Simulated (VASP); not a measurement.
Input of a VASP 6.6.1 run:

INCAR

```
ALGO = Normal
DIPOL = 0.5 0.5 0.500
EDIFF = 1E-6
ENCUT = 400
GGA = PE
GGA_COMPAT = F
IDIPOL = 3
ISIF = 2
ISMEAR = 0
IVDW = 12
LASPH = T
LCHARG = F
LDIPOL = T
LREAL = F
LWAVE = F
NBANDS = 19
NELM = 120
NELMDL = -8
PREC = Accurate
SIGMA = 0.02
```

Contents of KPOINTS:

```
k-points
0
Gamma
  9 9 1
```

File POSCAR:

```
ZrS2
1.0
    3.6010000000      0.0000000000      0.0000000000
   -1.8005000000      3.1185574790      0.0000000000
    0.0000000000      0.0000000000     32.0000000000
Zr S
1 2
Direct
    0.0000000000      0.0000000000      0.5000000000
    0.3333333333      0.6666666667      0.5460468750
    0.3333333333      0.6666666667      0.4539531250
```

Potentials or basis: VASP PAW PBE potentials, release 64 (Zr_sv, S).

Command:

```console
$ cat potpaw_PBE.64/Zr_sv/POTCAR potpaw_PBE.64/S/POTCAR > POTCAR
$ mpirun -np 1 vasp_std > vasp.out
```

(1) What does it give for the band gap on the k mesh?

(2) Predict the dispersion energy per atom.

(3) What does it give for the largest force?

## Answers

(1) 0.79 eV (least direct gap 0.97 eV).

(2) -0.250 eV.

(3) 1.394 eV/Å.

The PBE+D3(BJ) single point behind this (3 atoms in its input) took 40 s of wall time on one MPI rank of Intel Xeon 6975P-C (Granite Rapids). The host was shared, so the time is rough.
